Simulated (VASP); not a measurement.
# AlN: vibrations by perturbation theory with PBEsol

The system is AlN.

```
Al N
1.0
    -3.11356    0.00000    0.00000
     0.00000    5.39284    0.00000
     1.55678   -2.69642   -4.98335
Al N
4 4
Direct
  0.99924 0.33258 0.99849
  0.49924 0.83258 0.99849
  0.24924 0.91591 0.49849
  0.74924 0.41591 0.49849
  0.80826 0.14159 0.61651
  0.30826 0.64159 0.61651
  0.05826 0.72492 0.11651
  0.55826 0.22492 0.11651
```

```yaml
Program: VASP 6.6.1
Task: vibrations by perturbation theory
Functional: PBEsol
Potentials_or_basis: VASP PAW PBE potentials, release 64 (Al, N)
Cutoff: 600 eV
k_mesh: 8 × 8 × 8
Occupations: gaussian, width 0.05 eV
Spin: no spin polarisation
Dipole_correction: no
Further_INCAR_settings: ALGO = Normal; EDIFF = 1e-08; IBRION = 8; NSW = 1
```

| Item | Value |
| --- | --- |
| Highest phonon frequency at Γ, LO-TO splitting left out | 719 cm⁻¹ |

Phonon frequencies in cm⁻¹ (negative: imaginary):
| q point | frequencies |
| --- | --- |
| (0.000, 0.000, 0.000) | 0 0 0 235 235 264 264 292 292 543 566 566 609 655 655 663 663 666 666 666 666 715 719 719 |

It took 9 min on 4 MPI ranks on Intel(R) Xeon(R) 6975P-C (Granite Rapids), with other jobs on the host, peak memory 1.1 GiB a rank.
